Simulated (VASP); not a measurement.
# NbTe2 (P3m1) in VASP: notebook

NbTe2 is run at these levels: LDA; tasks: single point.

Program: VASP 6.6.1. These are calculated values, not measurements. Logs are shortened: lines on timing, memory, paths and dates and some standing lists are left out, and cuts for length are marked.

## 1. The cell of the first run

Symmetry: P3m1, No. 156, trigonal system. The conventional cell has a = 3.720 Å, b = 3.720 Å, c = 7.148 Å, α = 90.00°, β = 90.00°, γ = 120.00°. Nb (site symmetry 3m) has 6 Te at 2.78 to 2.81 Å and 6 Nb at 3.72 Å within 3.8 Å. Te (site symmetry 3m) has 3 Nb at 2.81 Å and 6 Te at 3.72 Å within 3.8 Å. Te (site symmetry 3m) has 3 Nb at 2.78 Å and 6 Te at 3.72 Å within 3.8 Å.

## 2. Single point, LDA

INCAR reads:

```
  PREC = Accurate
  ENCUT = 500
  EDIFF = 1E-6
  ISMEAR = 1
  SIGMA = 0.1
  LREAL = False
  LASPH = True
  NELM = 120
  ALGO = Normal
  ISIF = 2
  LWAVE = False
  LCHARG = False
  NBANDS = 20
  GGA_COMPAT = False
```

KPOINTS reads:

```
Automatic mesh
0
Gamma
  6 6 3
```

POSCAR reads:

```
NbTe2
1.0
    3.7204640000      0.0000000000      0.0000000000
   -1.8602320000      3.2220160000      0.0000000000
    0.0000000000      0.0000000000      7.1482660000
Nb Te
1 2
Direct
    0.0000000000      0.0000000000      0.0000000000
    0.6666666667      0.3333333333      0.7456320000
    0.3333333333      0.6666666667      0.2473732967
```

Potentials or basis: VASP PAW LDA potentials, release 64 (Nb_sv, Te).

The run is started by

```sh
$ cat potpaw_LDA.64/Nb_sv/POTCAR potpaw_LDA.64/Te/POTCAR > POTCAR
$ mpirun -np 1 vasp_std > vasp.out
```

OUTCAR:

```text
PREC = Accurate
   ENCUT = 500
   EDIFF = 1E-6
   ISMEAR = 1
   LREAL = False
   LASPH = True
   NELM = 120
   ISIF = 2

 ion  position               nearest neighbor table
   1  0.000  0.000  0.000-   3 2.78   3 2.78   3 2.78   2 2.81   2 2.81   2 2.81
   2  0.667  0.333  0.746-   1 2.81   1 2.81   1 2.81
   3  0.333  0.667  0.247-   1 2.78   1 2.78   1 2.78

  LATTYP: Found a hexagonal cell.
 ALAT       =     3.7204640000
 C/A-ratio  =     1.9213372311

  Lattice vectors:

 A1 = (   3.7204640000,   0.0000000000,   0.0000000000)
 A2 = (  -1.8602320000,   3.2220160000,   0.0000000000)
 A3 = (   0.0000000000,   0.0000000000,   7.1482660000)

Analysis of symmetry for initial positions (statically):
=====================================================================
 Subroutine PRICEL returns:
 Original cell was already a primitive cell.

 Routine SETGRP: Setting up the symmetry group for a
 hexagonal supercell.

 Subroutine GETGRP returns: Found  6 space group operations
 (whereof  6 operations were pure point group operations)
 out of a pool of 24 trial point group operations.

The static configuration has the point symmetry C_3v.

Analysis of symmetry for dynamics (positions and initial velocities):
=====================================================================
 Subroutine PRICEL returns:
 Original cell was already a primitive cell.

 Routine SETGRP: Setting up the symmetry group for a
 hexagonal supercell.

 Subroutine GETGRP returns: Found  6 space group operations
 (whereof  6 operations were pure point group operations)
 out of a pool of 24 trial point group operations.

The dynamic configuration has the point symmetry C_3v.

 Subroutine INISYM returns: Found  6 space group operations
 (whereof  6 operations are pure point group operations),
 and found     1 'primitive' translations

----------------------------------------------------------------------------------------

                                     Primitive cell

  volume of cell :      85.6891

  direct lattice vectors                    reciprocal lattice vectors
     3.720464000  0.000000000  0.000000000     0.268783679  0.155182345  0.000000000
    -1.860232000  3.222016000  0.000000000     0.000000000  0.310364691  0.000000000
     0.000000000  0.000000000  7.148266000     0.000000000  0.000000000  0.139894067

  length of vectors
     3.720464000  3.720463707  7.148266000     0.310364667  0.310364691  0.139894067

  position of ions in fractional coordinates (direct lattice)
[... 73 lines left out ...]
   EDIFF  = 0.1E-05   stopping-criterion for ELM
   LREAL  =      F    real-space projection
   EDIFFG = 0.1E-04   stopping-criterion for IOM
   NSW    =      0    number of steps for IOM
   IBRION =     -1    ionic relax: 0-MD 1-quasi-New 2-CG
   NFREE  =      0    steps in history (QN), initial steepest desc. (CG)
   ISIF   =      2    stress and relaxation
   ISYM   =      2    0-nonsym 1-usesym 2-fastsym
   POTIM  = 0.5000    time-step for ionic-motion
   TEBEG  =    0.0;   TEEND  =   0.0 temperature during run
   PSTRESS=    0.0 pullay stress
   NELECT =      25.0000    total number of electrons
   NUPDOWN=      -1.0000    fix difference up-down
   EMIN   =  10.00;   EMAX   =-10.00  energy-range for DOS
   EFERMI =   0.00;   METHOD = LEGACY
   ISMEAR =     1;   SIGMA  =   0.10  broadening in eV -4-tet -1-fermi 0-gaus
   EFERMI_NEDOS =   21; number of points for ismear=-14 and -15
   IALGO  =     38    algorithm
   IMIX   =      4    mixing-type and parameters
     AMIX     =   0.40;   BMIX     =  1.00
     AMIX_MAG =   1.60;   BMIX_MAG =  1.00
  volume/ion in A,a.u.               =      28.56       192.75
  Fermi-wavevector in a.u.,A,eV,Ry     =   1.085791  2.051848 16.040488  1.178943
  Thomas-Fermi vector in A             =   2.221913
   LORBIT       =      0    0 simple, 1 ext, 2 COOP (PROOUT), +10 PAW based schemes
   GGA     = CA    functional components
   LHFCALC =     F    Hartree Fock is set to
   AEXX    =    0.0000 exact exchange contribution
   IVDW    =     0    specifies the selected vdW correction
   LEPSILON=     F    determine dielectric tensor
   LRPA    =     F    only Hartree local field effects (RPA)
 non-spin polarized calculation
 Methfessel and Paxton  Order N= 1 SIGMA  =   0.10
  energy-cutoff  :      500.00
  volume of cell :       85.69
 maximum number of plane-waves:      2192
 NGX is ok and might be reduce to    28
   NGX = 13   NGY = 13   NGZ = 27

 number of electron      24.9999999 magnetization

 Free energy of the ion-electron system (eV)
  ---------------------------------------------------
  ext. energy  EPLUGINS =         0.00000000
  ---------------------------------------------------
  free energy    TOTEN  =       -20.05604800 eV

  energy without entropy =      -20.05238460  energy(sigma->0) =      -20.05482687

 E-fermi :   6.9155     XC(G=0): -10.0007

 val. band max:        6.9020903911   @ k =   0.0000   0.1667   0.3333
 cond. band min:       6.9160870968   @ k =  -0.1667   0.5000   0.3333
 fundamental gap:      0.0139967057
 Fermi energy:         6.9154781003

 k-point     1 :       0.0000    0.0000    0.0000
  band No.  band energies     occupation
      1     -48.1866      2.00000
      2     -24.4104      2.00000
      3     -24.4104      2.00000
      4     -24.3697      2.00000
      5      -5.6529      2.00000
      6      -4.5059      2.00000
[... 380 lines left out ...]
     19      13.1784      0.00000
     20      13.2589      0.00000

------------------------ aborting loop because EDIFF is reached ----------------------------------------

  FORCE on cell =-STRESS in cart. coord.  units (eV):
  Direction    XX          YY          ZZ          XY          YZ          ZX
  --------------------------------------------------------------------------------------
  -------------------------------------------------------------------------------------
  Total       -2.5195370     -2.5195365     -1.3839174     -0.0000000      0.0000000      0.0000000
  in kB      -47.1092103    -47.1092004    -25.8758869     -0.0000000      0.0000000      0.0000000
  external PRESSURE =     -40.0314325 kB  Pullay stress =       0.0000000 kB

 VOLUME and BASIS-vectors are now :
 -----------------------------------------------------------------------------
  energy-cutoff  :      500.00
  volume of cell :       85.69
      direct lattice vectors                 reciprocal lattice vectors
     3.720464000  0.000000000  0.000000000     0.268783679  0.155182345  0.000000000
    -1.860232000  3.222016000  0.000000000     0.000000000  0.310364691  0.000000000
     0.000000000  0.000000000  7.148266000     0.000000000  0.000000000  0.139894067

 POSITION                                       TOTAL-FORCE (eV/Angst)
 -----------------------------------------------------------------------------------
      0.00000      0.00000      0.00000         0.000000      0.000000     -0.406351
      1.86023      1.07401      5.32998        -0.000000      0.000000      0.242034
     -0.00000      2.14801      1.76829         0.000000     -0.000000      0.164317
 -----------------------------------------------------------------------------------
    total drift:                                0.000000     -0.000000     -0.000028

  FREE ENERGIE OF THE ION-ELECTRON SYSTEM (eV)
  ---------------------------------------------------
  free  energy   TOTEN  =       -20.0560480039 eV

  energy  without entropy=      -20.0523845955  energy(sigma->0) =      -20.05482687
```

Wall time 26 s (1 thread of Intel Xeon 8481C, shared host); peak memory 0.17 GiB.

What came out:

```
Free energy            : -20.0560 eV
Pressure               : -4.0 GPa
Largest force          : 0.406 eV/Å
Band gap on the k mesh : zero (an odd number of electrons rules out a gap without spin polarisation)
```

Forces on the atoms (eV/Å):
```
Nb   0.000  0.000 -0.406
Te   0.000  0.000  0.242
Te   0.000  0.000  0.164
```

Caveat: the cell stands under tension; spin-orbit coupling is left out, which moves the levels of the heavy elements; an odd number of electrons without spin polarisation forces a metal; a magnetic or distorted state may lie lower.

## 3. Single point, LDA

INCAR reads:

```
SYSTEM = NbTe2
PREC     = Accurate       ! precision mode
ENCUT    = 500            ! plane-wave cutoff, eV
EDIFF    = 1E-6           ! SCF threshold, eV
ISMEAR   = 1              ! smearing method
SIGMA    = 0.1            ! smearing width, eV
LREAL    = .FALSE.        ! projectors in reciprocal space
LASPH    = .TRUE.         ! aspherical terms in the spheres
NELM     = 120            ! most SCF steps
ALGO     = Normal         ! electronic algorithm
ISIF     = 2              ! what is computed and relaxed
LWAVE    = .FALSE.        ! write WAVECAR
LCHARG   = .FALSE.        ! write CHGCAR
NBANDS   = 20             ! bands
GGA_COMPAT= .FALSE.
```

KPOINTS reads:

```
regular mesh
0
G
  6 6 3
  0 0 0
```

Changes to POSCAR since step 2:

```diff
@@ -10,2 +10,2 @@
     0.6666666667      0.3333333333      0.7456320000
-    0.3333333333      0.6666666667      0.2473732967
+    0.3333333333      0.6666666667      0.2613627033
```

Potentials or basis: VASP PAW LDA potentials, release 64 (Nb_sv, Te).

The run is started by

```sh
$ cat potpaw_LDA.64/Nb_sv/POTCAR potpaw_LDA.64/Te/POTCAR > POTCAR
$ mpirun -np 1 vasp_std > vasp.out
```

Wall time 45 s (1 thread of Intel Xeon 8481C, shared host); peak memory 0.17 GiB.

It converged, with:

* Free energy: -20.0279 eV
* Pressure: -6.1 GPa
* Largest force: 0.699 eV/Å
* Band gap on the k mesh: zero (an odd number of electrons rules out a gap without spin polarisation)

Forces on the atoms (eV/Å):
```
Nb   0.000  0.000  0.369
Te   0.000  0.000  0.330
Te   0.000  0.000 -0.699
```

Stress tensor (GPa, compression positive):
```
-6.22  0.00  0.00
 0.00 -6.22  0.00
 0.00  0.00 -5.91
```

Levels at points of the mesh, in eV from the Fermi level:
```csv
k point,band 9,band 10,band 11,band 12,band 13,band 14,band 15,band 16,band 17,band 18
"(0.00, 0.00, 0.00)",-2.11,-0.68,-0.47,0.01,0.01,0.96,0.96,3.38,3.38,4.99
"(0.50, 0.00, 0.00)",-3.13,-2.54,-2.35,-0.87,-0.77,1.34,1.75,2.76,3.63,4.79
```

Caveat: the cell stands under tension; spin-orbit coupling is left out, which moves the levels of the heavy elements; an odd number of electrons without spin polarisation forces a metal; a magnetic or distorted state may lie lower.
